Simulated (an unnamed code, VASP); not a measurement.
**Al2Ru in VASP and in the unnamed code**

```
Al Ru
1.0
     0.00000    3.98765    4.38508
     2.35057    0.00000    4.38508
     2.35057    3.98765    0.00000
Al Ru
4 2
Direct
  0.08213 0.39937 0.07577
  0.44273 0.07577 0.39937
  0.17423 0.80727 0.16787
  0.85063 0.16787 0.80727
  0.74336 0.75664 0.75664
  0.49336 0.50664 0.50664
```

Change from the starting cell: mode 4 (132.7 1/cm) frozen in, largest displacement -0.100 Å.

Alike in both runs: task single point; functional PBEsol; k mesh 10 × 10 × 10; occupations gaussian, width 0.03 eV; no spin polarisation.

```csv
,VASP,unnamed code
version,VASP 6.6.1,unnamed code
potentials or method,"VASP PAW PBE potentials, release 64 (Al, Ru_pv)","scalar-relativistic, plane waves, PAW"
plane-wave cutoff (eV),500,420
valence electrons in the cell,40,44
```

```tsv
	VASP	unnamed code	unnamed code less VASP
gap on the k mesh at the Fermi level (eV)	0.08	0.08	+0.001
least direct gap on the mesh (eV)	1.24	1.25	+0.001
pressure (GPa)	0.4	0.3	-0.12
traceless stress, the component that is largest in VASP (GPa)	0.29	0.29	+0.004
rms of the force components (eV/Å)	0.114	0.113	-0.0007
```

VASP's potentials were made for PBE, not for PBEsol. Atom by atom the forces differ by 0.001 eV/Å (rms over components). VASP's potentials hold 40 valence electrons a cell and the unnamed code's 44, so a difference there can come from the potentials and not from the codes.

Run times:

- unnamed code: 9.7 s of wall time on 2 threads of an Intel Xeon 6975P-C (Granite Rapids), started by `dft run input.yaml --threads 2 --pin off --max-ram 5120MiB --backend cpu --events-out ev --progress --plain --runs-dir out`.

Each time is that of a single run on a host shared with other jobs, which can slow it. A time includes anything else that the run computed. The unnamed code was a development build.
